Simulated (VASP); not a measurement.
# BO (Fm-3m) in VASP: a series of runs, part 2 of 2

VASP 6.6.1. Earlier steps stand in the parts before.

### Step 4. Single point, PBE, collinear spin, ferromagnetic start

This run uses another cell than the first one, of 7.36 Å³/atom.

Input file INCAR:

```
ALGO     = Normal         # electronic algorithm
EDIFF    = 1E-6           # SCF threshold, eV
ENCUT    = 600            # plane-wave cutoff, eV
GGA      = PE             # functional
GGA_COMPAT= False        
ISIF     = 2              # what is computed and relaxed
ISMEAR   = 0              # smearing method
ISPIN    = 2              # spin polarisation
LASPH    = True           # aspherical terms in the spheres
LCHARG   = False          # write CHGCAR
LORBIT   = 11             # projections on sites
LREAL    = False          # projectors in reciprocal space
LWAVE    = False          # write WAVECAR
MAGMOM   = 0 1            # initial moments
NBANDS   = 16             # bands
NELM     = 200            # most SCF steps
PREC     = Accurate       # precision mode
SIGMA    = 0.1            # smearing width, eV
```

Input file KPOINTS:

```
k-points
0
Gamma
  8 8 8
```

Input file POSCAR:

```
BO
1.0
    0.0000000000      1.9449482667      1.9449482667
    1.9449482667      0.0000000000      1.9449482667
    1.9449482667      1.9449482667      0.0000000000
B O
1 1
Direct
    0.0000000000      0.0000000000      0.0000000000
    0.5000000000      0.5000000000      0.5000000000
```

Potentials or basis: VASP PAW PBE potentials, release 64 (B, O).

Launch:

```
cat potpaw_PBE.64/B/POTCAR potpaw_PBE.64/O/POTCAR > POTCAR
mpirun -np 1 vasp_std > vasp.out
```

OUTCAR:

```text
EDIFF = 1E-6
   ENCUT = 600
   GGA = PE
   ISIF = 2
   ISMEAR = 0
   ISPIN = 2
   LASPH = True
   LORBIT = 11
   LREAL = False
   NELM = 200
   PREC = Accurate

 ion  position               nearest neighbor table
   1  0.000  0.000  0.000-   2 1.94   2 1.94   2 1.94   2 1.94   2 1.94   2 1.94
   2  0.500  0.500  0.500-   1 1.94   1 1.94   1 1.94   1 1.94   1 1.94   1 1.94

  LATTYP: Found a face centered cubic cell.
 ALAT       =     3.8898965334

  Lattice vectors:

 A1 = (   0.0000000000,   1.9449482667,   1.9449482667)
 A2 = (   1.9449482667,   0.0000000000,   1.9449482667)
 A3 = (   1.9449482667,   1.9449482667,   0.0000000000)

Analysis of symmetry for initial positions (statically):
=====================================================================
 Subroutine PRICEL returns:
 Original cell was already a primitive cell.

 Routine SETGRP: Setting up the symmetry group for a
 face centered cubic supercell.

 Subroutine GETGRP returns: Found 48 space group operations
 (whereof 48 operations were pure point group operations)
 out of a pool of 48 trial point group operations.

The static configuration has the point symmetry O_h .

Analysis of symmetry for dynamics (positions and initial velocities):
=====================================================================
 Subroutine PRICEL returns:
 Original cell was already a primitive cell.

 Routine SETGRP: Setting up the symmetry group for a
 face centered cubic supercell.

 Subroutine GETGRP returns: Found 48 space group operations
 (whereof 48 operations were pure point group operations)
 out of a pool of 48 trial point group operations.

The dynamic configuration has the point symmetry O_h .

Analysis of structural, dynamic, and magnetic symmetry:
=====================================================================
 Subroutine PRICEL returns:
 Original cell was already a primitive cell.

 Routine SETGRP: Setting up the symmetry group for a
 face centered cubic supercell.

 Subroutine GETGRP returns: Found 48 space group operations
[... 148 lines left out ...]
  ext. energy  EPLUGINS =         0.00000000
  ---------------------------------------------------
  free energy    TOTEN  =       -10.16162687 eV

  energy without entropy =      -10.15593995  energy(sigma->0) =      -10.15878341

 E-fermi :   8.2609     XC(G=0): -12.1243

 val. band max:        8.2559404915   @ k =  -0.3750   0.2500   0.0000
 cond. band min:       8.2651378043   @ k =   0.3750   0.0000   0.0000
 fundamental gap:      0.0091973128
 Fermi energy:         8.2609330925

 spin component 1

 k-point     1 :       0.0000    0.0000    0.0000
  band No.  band energies     occupation
      1     -15.8538      1.00000
      2       2.7933      1.00000
      3       2.7933      1.00000
      4       2.7933      1.00000
      5       5.0064      1.00000
      6      14.5875      0.00000
[... 435 lines left out ...]
      5       9.0802      0.00000
      6      10.0983      0.00000
[... 8 lines left out ...]
     15      43.9598      0.00000
     16      44.6698      0.00000

 [... further k-points ...]

 spin component 2

 k-point     1 :       0.0000    0.0000    0.0000
  band No.  band energies     occupation
      1     -15.8536      1.00000
      2       2.7935      1.00000
      3       2.7935      1.00000
      4       2.7935      1.00000
      5       5.0070      1.00000
      6      14.5882      0.00000
[... 435 lines left out ...]
      5       9.0808      0.00000
      6      10.0988      0.00000
[... 8 lines left out ...]
     15      43.9601      0.00000
     16      44.6700      0.00000

 [... further k-points ...]
[... 5 lines left out ...]
  --------------------------------------------------------------------------------------
  -------------------------------------------------------------------------------------
  Total       -0.0319497     -0.0319497     -0.0319497      0.0000000      0.0000000     -0.0000000
  in kB       -3.4787463     -3.4787463     -3.4787463      0.0000000      0.0000000     -0.0000000
  external PRESSURE =      -3.4787463 kB  Pullay stress =       0.0000000 kB

 VOLUME and BASIS-vectors are now :
 -----------------------------------------------------------------------------
  energy-cutoff  :      600.00
  volume of cell :       14.71
      direct lattice vectors                 reciprocal lattice vectors
     0.000000000  1.944948267  1.944948267    -0.257076246  0.257076246  0.257076246
     1.944948267  0.000000000  1.944948267     0.257076246 -0.257076246  0.257076246
     1.944948267  1.944948267  0.000000000     0.257076246  0.257076246 -0.257076246

 POSITION                                       TOTAL-FORCE (eV/Angst)
 -----------------------------------------------------------------------------------
      0.00000      0.00000      0.00000        -0.000000     -0.000000     -0.000000
      1.94495      1.94495      1.94495         0.000000      0.000000      0.000000
 -----------------------------------------------------------------------------------
    total drift:                               -0.000000     -0.000000      0.000000

  FREE ENERGIE OF THE ION-ELECTRON SYSTEM (eV)
  ---------------------------------------------------
  free  energy   TOTEN  =       -10.1616268676 eV

  energy  without entropy=      -10.1559399496  energy(sigma->0) =      -10.15878341

 total charge

# of ion       s       p       d       tot
------------------------------------------
    1        0.795   0.619   0.000   1.414
    2        1.609   3.298   0.000   4.907
--------------------------------------------------
tot          2.404   3.916   0.000   6.321

 magnetization (x)

# of ion       s       p       d       tot
------------------------------------------
    1        0.000   0.000   0.000   0.000
    2        0.000   0.000   0.000   0.000
--------------------------------------------------
tot          0.000   0.000   0.000   0.000
```

OSZICAR:

```text
N       E                     dE             d eps       ncg     rms          rms(c)
DAV:   1     0.263743576791E+02    0.26374E+02   -0.56473E+03  1888   0.618E+02
DAV:   2    -0.956847827338E+01   -0.35943E+02   -0.34655E+02  2504   0.147E+02
DAV:   3    -0.102739012687E+02   -0.70542E+00   -0.70368E+00  2072   0.168E+01
DAV:   4    -0.102746775478E+02   -0.77628E-03   -0.77627E-03  2448   0.626E-01
DAV:   5    -0.102746785241E+02   -0.97629E-06   -0.97699E-06  2104   0.193E-02    0.663E+00
DAV:   6    -0.101649838837E+02    0.10969E+00   -0.41102E+00  2280   0.742E+00    0.190E+00
DAV:   7    -0.101579126331E+02    0.70713E-02   -0.19386E-01  2120   0.199E+00    0.782E-01
DAV:   8    -0.101611062390E+02   -0.31936E-02   -0.11183E-02  2032   0.582E-01    0.180E-01
DAV:   9    -0.101615743793E+02   -0.46814E-03   -0.15479E-03  2360   0.198E-01    0.693E-02
DAV:  10    -0.101615863419E+02   -0.11963E-04   -0.56649E-05  2232   0.497E-02    0.455E-02
DAV:  11    -0.101616237511E+02   -0.37409E-04   -0.55795E-05  2208   0.414E-02    0.129E-02
DAV:  12    -0.101616268135E+02   -0.30624E-05   -0.34570E-06  2216   0.111E-02    0.321E-03
DAV:  13    -0.101616268676E+02   -0.54129E-07   -0.25727E-07  1192   0.292E-03
   1 F= -.10161627E+02 E0= -.10158783E+02  d E =-.568692E-02  mag=     0.0002
```

Run time: 17 s. Hardware: 1 thread of Intel Xeon 8481C, shared host; peak memory 0.14 GiB.

What came out:

```
Free energy                                           : -10.1616 eV
Pressure                                              : -0.3 GPa
Net moment                                            : 0.00 μB per cell
Valence electrons inside the program's atomic spheres : B 1.41; O 4.91
```

Levels at points of the mesh, in eV from the Fermi level:
Spin up:
| k point | band 2 | band 3 | band 4 | band 5 | band 6 | band 7 | band 8 | band 9 |
| --- | --- | --- | --- | --- | --- | --- | --- | --- |
| (0.00, 0.00, 0.00) | -5.47 | -5.47 | -5.47 | -3.25 | 6.33 | 6.33 | 6.33 | 15.13 |
| (0.50, 0.00, 0.00) | -12.58 | -5.45 | -5.45 | 0.01 | 2.55 | 2.55 | 3.99 | 15.91 |
| (0.50, 0.50, 0.00) | -11.57 | -7.85 | -7.85 | -3.47 | 6.33 | 6.67 | 6.67 | 7.31 |
Spin down:
```
           k point  band 3  band 4  band 5  band 6  band 7  band 8
(0.00, 0.00, 0.00)   -5.47   -5.47   -3.25    6.33    6.33    6.33
(0.50, 0.00, 0.00)   -5.45   -5.45    0.01    2.56    2.56    3.99
(0.50, 0.50, 0.00)   -7.85   -7.85   -3.47    6.33    6.67    6.67
```

### Step 5. Summary

| task | spin | cell | k mesh | gap on the mesh (eV) | pressure (GPa) |
| --- | --- | --- | --- | --- | --- |
| relaxation of cell and atoms | off | relaxed from a = 2.682 Å, angles 60.0°, 2 atoms | 8 × 8 × 8 | none | 0.1 |
| single point | off | a = 2.751 Å, angles 60.0°, 2 atoms | 24 × 24 × 24 | none | -0.4 |
| single point | collinear, ferromagnetic start | a = 2.751 Å, angles 60.0°, 2 atoms | 8 × 8 × 8 | none | -0.3 |

Alike in all rows: level PBE; potentials or basis VASP PAW PBE potentials, release 64 (B, O); cutoff (eV) 600; smearing gaussian 0.1 eV.

Caveats: an odd number of electrons without spin polarisation forces a metal (at least some runs); a magnetic or distorted state may lie lower (at least some runs).

Total energies depend on the potentials used, so only differences within one code and one set of settings carry meaning.
